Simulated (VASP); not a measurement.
# CsH (F-43m) in VASP: single point with PBE

Aim: the single point of CsH with PBE.

Program: VASP 6.6.1. These are calculated values, not measurements. Logs are shortened: lines on timing, memory, paths and dates and some standing lists are left out, and cuts for length are marked.

## (1) The cell of the first run

The structure is cubic, space group F-43m (No. 216). The conventional cell has a = 6.749 Å, b = 6.749 Å, c = 6.749 Å, α = 90.00°, β = 90.00°, γ = 90.00°. Cs (site symmetry -43m) has 4 H at 2.92 Å within 3.8 Å. Within 3.8 Å of H (site symmetry -43m) lie 4 Cs at 2.92 Å.

## (2) Single point, PBE (38.43 Å³/atom)

INCAR

```
SYSTEM = CsH
PREC = Accurate ; ENCUT = 500
EDIFF = 1E-6 ; ISMEAR = 0
SIGMA = 0.01 ; LREAL = .False.
LASPH = .True. ; NELM = 120
ALGO = Normal ; ISIF = 2
LWAVE = .False. ; LCHARG = .False.
GGA = PE ; NBANDS = 12
GGA_COMPAT = .False.
```

KPOINTS

```
Automatic mesh
0
Gamma
  4 4 4
  0 0 0
```

POSCAR

```
CsH
1.0
    0.0000000000      3.3745540558      3.3745540558
    3.3745540558      0.0000000000      3.3745540558
    3.3745540558      3.3745540558      0.0000000000
Cs H
1 1
Direct
    0.0000000000      0.0000000000      0.0000000000
    0.2500000000      0.2500000000      0.2500000000
```

Potentials or basis: VASP PAW PBE potentials, release 64 (Cs_sv, H).

On the command line:

```sh
$ cat potpaw_PBE.64/Cs_sv/POTCAR potpaw_PBE.64/H/POTCAR > POTCAR
$ mpirun -np 1 vasp_std > vasp.out
```

OUTCAR:

```text
SYSTEM = CsH
   PREC = Accurate
   ENCUT = 500
   EDIFF = 1E-6
   ISMEAR = 0
   LREAL = .False.
   LASPH = .True.
   NELM = 120
   ISIF = 2
   GGA = PE

 ion  position               nearest neighbor table
   1  0.000  0.000  0.000-
   2  0.250  0.250  0.250-

  LATTYP: Found a face centered cubic cell.
 ALAT       =     6.7491081116

  Lattice vectors:

 A1 = (   0.0000000000,   3.3745540558,   3.3745540558)
 A2 = (   3.3745540558,   0.0000000000,   3.3745540558)
 A3 = (   3.3745540558,   3.3745540558,   0.0000000000)

Analysis of symmetry for initial positions (statically):
=====================================================================
 Subroutine PRICEL returns:
 Original cell was already a primitive cell.

 Routine SETGRP: Setting up the symmetry group for a
 face centered cubic supercell.

 Subroutine GETGRP returns: Found 24 space group operations
 (whereof 24 operations were pure point group operations)
 out of a pool of 48 trial point group operations.

The static configuration has the point symmetry T_d .

Analysis of symmetry for dynamics (positions and initial velocities):
=====================================================================
 Subroutine PRICEL returns:
 Original cell was already a primitive cell.

 Routine SETGRP: Setting up the symmetry group for a
 face centered cubic supercell.

 Subroutine GETGRP returns: Found 24 space group operations
 (whereof 24 operations were pure point group operations)
 out of a pool of 48 trial point group operations.

The dynamic configuration has the point symmetry T_d .

 Subroutine INISYM returns: Found 24 space group operations
 (whereof 24 operations are pure point group operations),
 and found     1 'primitive' translations

----------------------------------------------------------------------------------------

                                     Primitive cell

  volume of cell :      76.8562

  direct lattice vectors                    reciprocal lattice vectors
     0.000000000  3.374554056  3.374554056    -0.148167726  0.148167726  0.148167726
     3.374554056  0.000000000  3.374554056     0.148167726 -0.148167726  0.148167726
     3.374554056  3.374554056  0.000000000     0.148167726  0.148167726 -0.148167726

  length of vectors
     4.772340113  4.772340113  4.772340113     0.256634029  0.256634029  0.256634029

  position of ions in fractional coordinates (direct lattice)
     0.000000000  0.000000000  0.000000000
     0.250000000  0.250000000  0.250000000

  ion indices of the primitive-cell ions
   primitive index   ion index
                 1           1
                 2           2

----------------------------------------------------------------------------------------

 KPOINTS: Automatic mesh

Automatic generation of k-mesh.
 Grid dimensions read from file:
 generate k-points for:    4    4    4

 Generating k-lattice:

  Cartesian coordinates                     Fractional coordinates (reciprocal lattice)
    -0.037041931  0.037041931  0.037041931     0.250000000  0.000000000  0.000000000
     0.037041931 -0.037041931  0.037041931     0.000000000  0.250000000  0.000000000
     0.037041931  0.037041931 -0.037041931     0.000000000  0.000000000  0.250000000

  Length of vectors
     0.064158507  0.064158507  0.064158507

  Shift w.r.t. Gamma in fractional coordinates (k-lattice)
     0.000000000  0.000000000  0.000000000

 Subroutine IBZKPT returns following result:
 ===========================================

 Found      8 irreducible k-points:

 Following reciprocal coordinates:
            Coordinates               Weight
  0.000000  0.000000  0.000000      1.000000
  0.250000  0.000000  0.000000      8.000000
  0.500000  0.000000  0.000000      4.000000
  0.250000  0.250000  0.000000      6.000000
  0.500000  0.250000  0.000000     24.000000
 -0.250000  0.250000  0.000000     12.000000
  0.500000  0.500000  0.000000      3.000000
 -0.250000  0.500000  0.250000      6.000000
   k-points           NKPTS =      8   k-points in BZ     NKDIM =      8   number of bands    NBANDS=     12
   number of dos      NEDOS =    301   number of ions     NIONS =      2
   total plane-waves  NPLWV =  46656
   dimension x,y,z NGX =    36 NGY =   36 NGZ =   36
   dimension x,y,z NGXF=    72 NGYF=   72 NGZF=   72
   ions per type =               1   1
   NGX,Y,Z   is equivalent  to a cutoff of  12.54, 12.54, 12.54 a.u.
   NGXF,Y,Z  is equivalent  to a cutoff of  25.08, 25.08, 25.08 a.u.
 SYSTEM =  CsH
   PREC   = accura    normal or accurate (medium, high low for compatibility)
   ISTART =      0    job   : 0-new  1-cont  2-samecut
   ICHARG =      2    charge: 1-file 2-atom 10-const
   ISPIN  =      1    spin polarized calculation?
   LNONCOLLINEAR =      F non collinear calculations
   LSORBIT =      F    spin-orbit coupling
   LASPH  =      T    aspherical Exc in radial PAW
   ENCUT  =  500.0 eV  36.75 Ry    6.06 a.u.   8.70  8.70  8.70*2*pi/ulx,y,z
   NELM   =    120;   NELMIN=  2; NELMDL= -5     # of ELM steps
   EDIFF  = 0.1E-05   stopping-criterion for ELM
   LREAL  =      F    real-space projection
   EDIFFG = 0.1E-04   stopping-criterion for IOM
   NSW    =      0    number of steps for IOM
   IBRION =     -1    ionic relax: 0-MD 1-quasi-New 2-CG
   NFREE  =      0    steps in history (QN), initial steepest desc. (CG)
   ISIF   =      2    stress and relaxation
   ISYM   =      2    0-nonsym 1-usesym 2-fastsym
   POTIM  = 0.5000    time-step for ionic-motion
   TEBEG  =    0.0;   TEEND  =   0.0 temperature during run
   PSTRESS=    0.0 pullay stress
   NELECT =      10.0000    total number of electrons
   NUPDOWN=      -1.0000    fix difference up-down
   EMIN   =  10.00;   EMAX   =-10.00  energy-range for DOS
   EFERMI =   0.00;   METHOD = LEGACY
   ISMEAR =     0;   SIGMA  =   0.01  broadening in eV -4-tet -1-fermi 0-gaus
   EFERMI_NEDOS =   21; number of points for ismear=-14 and -15
   IALGO  =     38    algorithm
   IMIX   =      4    mixing-type and parameters
     AMIX     =   0.40;   BMIX     =  1.00
     AMIX_MAG =   1.60;   BMIX_MAG =  1.00
  volume/ion in A,a.u.               =      38.43       259.33
  Fermi-wavevector in a.u.,A,eV,Ry     =   0.829561  1.567643  9.363146  0.688172
  Thomas-Fermi vector in A             =   1.942129
   LORBIT       =      0    0 simple, 1 ext, 2 COOP (PROOUT), +10 PAW based schemes
   GGA     = PE    functional components
   LHFCALC =     F    Hartree Fock is set to
   AEXX    =    0.0000 exact exchange contribution
   IVDW    =     0    specifies the selected vdW correction
   LEPSILON=     F    determine dielectric tensor
   LRPA    =     F    only Hartree local field effects (RPA)
 non-spin polarized calculation
 Gauss-broadening in eV      SIGMA  =   0.01
  energy-cutoff  :      500.00
  volume of cell :       76.86
 maximum number of plane-waves:      1964
 NGX is ok and might be reduce to    36
   NGX = 17   NGY = 17   NGZ = 17

 number of electron      10.0000000 magnetization

 Free energy of the ion-electron system (eV)
  ---------------------------------------------------
  ext. energy  EPLUGINS =         0.00000000
  ---------------------------------------------------
  free energy    TOTEN  =        -4.42033933 eV

  energy without entropy =       -4.42033933  energy(sigma->0) =       -4.42033933

 E-fermi :  -0.6032     XC(G=0):  -6.3963

 val. band max:       -0.6682396727   @ k =  -0.2500   0.5000   0.2500
 cond. band min:       2.1162613337   @ k =   0.5000   0.5000   0.0000
 fundamental gap:      2.7845010064
 Fermi energy:        -0.6032072778

 k-point     1 :       0.0000    0.0000    0.0000
  band No.  band energies     occupation
      1     -21.6987      2.00000
      2      -8.3215      2.00000
      3      -8.3215      2.00000
      4      -8.3215      2.00000
      5      -1.8486      2.00000
      6       3.7057      0.00000
      7       4.4848      0.00000
      8       4.4848      0.00000
      9       4.4848      0.00000
     10       6.2051      0.00000
     11       6.2051      0.00000
     12       9.7160      0.00000

 k-point     2 :       0.2500    0.0000    0.0000
  band No.  band energies     occupation
      1     -21.6784      2.00000
      2      -8.6126      2.00000
      3      -8.3542      2.00000
      4      -8.3542      2.00000
      5      -1.3400      2.00000
      6       2.7657      0.00000
      7       4.6749      0.00000
      8       4.6749      0.00000
      9       6.0511      0.00000
     10       6.0511      0.00000
     11       6.0704      0.00000
     12       8.8869      0.00000

 k-point     3 :       0.5000    0.0000    0.0000
  band No.  band energies     occupation
      1     -21.6578      2.00000
      2      -8.8712      2.00000
      3      -8.3862      2.00000
      4      -8.3862      2.00000
      5      -1.0189      2.00000
      6       3.1706      0.00000
      7       4.4100      0.00000
      8       4.4100      0.00000
      9       5.9544      0.00000
     10       7.3660      0.00000
     11       7.3660      0.00000
     12       8.1849      0.00000

 k-point     4 :       0.2500    0.2500    0.0000
  band No.  band energies     occupation
      1     -21.6716      2.00000
      2      -8.6123      2.00000
      3      -8.4112      2.00000
      4      -8.4112      2.00000
      5      -1.1648      2.00000
      6       2.4183      0.00000
      7       4.3552      0.00000
      8       5.2620      0.00000
      9       5.2620      0.00000
     10       6.7184      0.00000
     11       7.1385      0.00000
     12      10.2884      0.00000

 k-point     5 :       0.5000    0.2500    0.0000
  band No.  band energies     occupation
      1     -21.6510      2.00000
      2      -8.7865      2.00000
      3      -8.5324      2.00000
      4      -8.4429      2.00000
      5      -0.8059      2.00000
      6       2.7481      0.00000
      7       3.6546      0.00000
      8       5.2739      0.00000
      9       6.4735      0.00000
     10       7.4592      0.00000
     11       7.9266      0.00000
     12       8.3075      0.00000

 k-point     6 :      -0.2500    0.2500    0.0000
  band No.  band energies     occupation
      1     -21.6579      2.00000
      2      -8.7257      2.00000
      3      -8.5460      2.00000
      4      -8.3868      2.00000
      5      -0.9074      2.00000
      6       2.9418      0.00000
      7       3.6862      0.00000
      8       5.0869      0.00000
      9       5.7733      0.00000
     10       7.2903      0.00000
     11       7.6754      0.00000
     12       8.5721      0.00000

 k-point     7 :       0.5000    0.5000    0.0000
  band No.  band energies     occupation
      1     -21.6443      2.00000
      2      -8.8561      2.00000
      3      -8.4981      2.00000
      4      -8.4981      2.00000
      5      -0.7431      2.00000
      6       2.1163      0.00000
      7       3.8313      0.00000
      8       7.3591      0.00000
      9       7.3591      0.00000
     10       7.4358      0.00000
     11       7.7794      0.00000
     12       7.7794      0.00000

 k-point     8 :      -0.2500    0.5000    0.2500
  band No.  band energies     occupation
      1     -21.6442      2.00000
      2      -8.7248      2.00000
      3      -8.6427      2.00000
      4      -8.5067      2.00000
      5      -0.6682      2.00000
      6       2.8555      0.00000
      7       3.6938      0.00000
      8       4.6936      0.00000
      9       7.6237      0.00000
     10       7.6966      0.00000
     11       7.7860      0.00000
     12       8.0150      0.00000

------------------------ aborting loop because EDIFF is reached ----------------------------------------

  FORCE on cell =-STRESS in cart. coord.  units (eV):
  Direction    XX          YY          ZZ          XY          YZ          ZX
  --------------------------------------------------------------------------------------
  -------------------------------------------------------------------------------------
  Total        0.4124984      0.4124984      0.4124984      0.0000000     -0.0000000      0.0000000
  in kB        8.5991145      8.5991145      8.5991145      0.0000000     -0.0000000      0.0000000
  external PRESSURE =       8.5991145 kB  Pullay stress =       0.0000000 kB

 VOLUME and BASIS-vectors are now :
 -----------------------------------------------------------------------------
  energy-cutoff  :      500.00
  volume of cell :       76.86
      direct lattice vectors                 reciprocal lattice vectors
     0.000000000  3.374554056  3.374554056    -0.148167726  0.148167726  0.148167726
     3.374554056  0.000000000  3.374554056     0.148167726 -0.148167726  0.148167726
     3.374554056  3.374554056  0.000000000     0.148167726  0.148167726 -0.148167726

 POSITION                                       TOTAL-FORCE (eV/Angst)
 -----------------------------------------------------------------------------------
      0.00000      0.00000      0.00000        -0.000000     -0.000000     -0.000000
      1.68728      1.68728      1.68728         0.000000      0.000000      0.000000
 -----------------------------------------------------------------------------------
    total drift:                                0.000000      0.000000      0.000000

  FREE ENERGIE OF THE ION-ELECTRON SYSTEM (eV)
  ---------------------------------------------------
  free  energy   TOTEN  =        -4.4203393261 eV

  energy  without entropy=       -4.4203393261  energy(sigma->0) =       -4.42033933
```

Run time: 8.9 s. Hardware: 1 thread of Intel Xeon 8481C, shared host; peak memory 0.2 GiB.

Results:

```yaml
Free_energy: -4.4203 eV
Pressure: 0.9 GPa
Band_gap_on_the_k_mesh: 2.78 eV (least direct gap 2.86 eV)
```

Caveat: the structure was generated, so it needn't be the stable form of CsH; spin-orbit coupling is left out, which moves the levels of the heavy elements.
